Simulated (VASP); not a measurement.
Input of a VASP 6.6.1 run:

The input INCAR:

```
SYSTEM = LiAcO2
  ALGO = Normal
  EDIFF = 1E-6
  ENCUT = 520
  GGA = PE
  ISIF = 2
  ISMEAR = 0
  LASPH = .TRUE.
  LCHARG = .FALSE.
  LREAL = .FALSE.
  LWAVE = .FALSE.
  NBANDS = 21
  NELM = 100
  PREC = Accurate
  SIGMA = 0.05
```

The input KPOINTS:

```
k-points
0
G
  8 8 8
  0 0 0
```

POSCAR

```
LiAcO2
1.0
    1.8961629326      1.0947501794      5.1737507970
   -1.8961629326      1.0947501794      5.1737507970
    0.0000000000     -2.1895003592      5.1737507969
Li Ac O
1 1 2
Direct
    0.5000000000      0.5000000000      0.5000000000
    0.0000000000      0.0000000000      0.0000000000
    0.2524221141      0.2524221141      0.2524221141
    0.7475778859      0.7475778859      0.7475778859
```

Potentials or basis: VASP PAW PBE potentials, release 64 (Li_sv, Ac, O).

Run with:

```sh
$ cat potpaw_PBE.64/Li_sv/POTCAR potpaw_PBE.64/Ac/POTCAR potpaw_PBE.64/O/POTCAR > POTCAR
$ mpirun -np 1 vasp_std > vasp.out
```

What does it give for the band gap on the k mesh?

3.17 eV (least direct gap 3.91 eV).

Caveat: spin-orbit coupling is left out, which moves the levels of the heavy elements. A k mesh can miss the band edges.

The PBE single point behind this (4 atoms in its input) took 89 s on one MPI rank of Intel Xeon 6975P-C (Granite Rapids). The host was shared with other jobs.
